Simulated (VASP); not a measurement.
Wanted: the native input for a VASP 6.6.1 run.

* Task: single point
* Functional: PBE
* Potentials or basis: VASP PAW PBE potentials, release 64 (Fe)
* Cutoff: 520 eV
* k mesh: 14 × 14 × 7
* Occupations: fermi-dirac, width 0.1 eV
* Spin: collinear spin, ferromagnetic start
* Starting moments: [4.0, 4.0] μB
* Dipole correction: no
* Further INCAR settings: ALGO = Normal; EDIFF = 1e-07; NBANDS = 19; ISYM = 0

The structure of Fe lies in POSCAR:

```
Fe
1.0
    0.0000000000      1.7955000000      1.7955000000
    1.7955000000      0.0000000000      1.7955000000
    3.5910000000      3.5910000000      0.0000000000
Fe
2
Direct
    0.0000000000      0.0000000000      0.0000000000
    0.0000000000      0.0000000000      0.5000000000
```

This isn't the form of Fe at room conditions, which is bcc.

One way to write it, as run:

INCAR

```
PREC = Accurate ; ENCUT = 520
EDIFF = 1E-7 ; ISMEAR = -1
SIGMA = 0.1 ; LREAL = False
LASPH = True ; NELM = 150
ALGO = Normal ; ISIF = 2
LWAVE = False ; LCHARG = True
ISPIN = 2 ; MAGMOM = 4 4
LORBIT = 11 ; LMAXMIX = 4
GGA = PE ; LELF = True
LVHAR = True ; NBANDS = 19
ISYM = 0
```

KPOINTS

```
regular mesh
0
Gamma
  14 14 7
```

Potentials or basis: VASP PAW PBE potentials, release 64 (Fe).

The run is started by

```console
$ cat potpaw_PBE.64/Fe/POTCAR > POTCAR
$ mpirun -np 1 vasp_std > vasp.out
```

It gave:

```
Pressure                                              : 4.7 GPa
Net moment                                            : 4.88 μB per cell
Site moments                                          : Fe +2.43 μB
Valence electrons inside the program's atomic spheres : Fe 7.23
```

Caveat: the cell stands under pressure.

It took 11 min on 1 thread of AMD EPYC 7R43 64-Core Processor (Zen 3), on a shared host, peak memory 0.45 GiB.
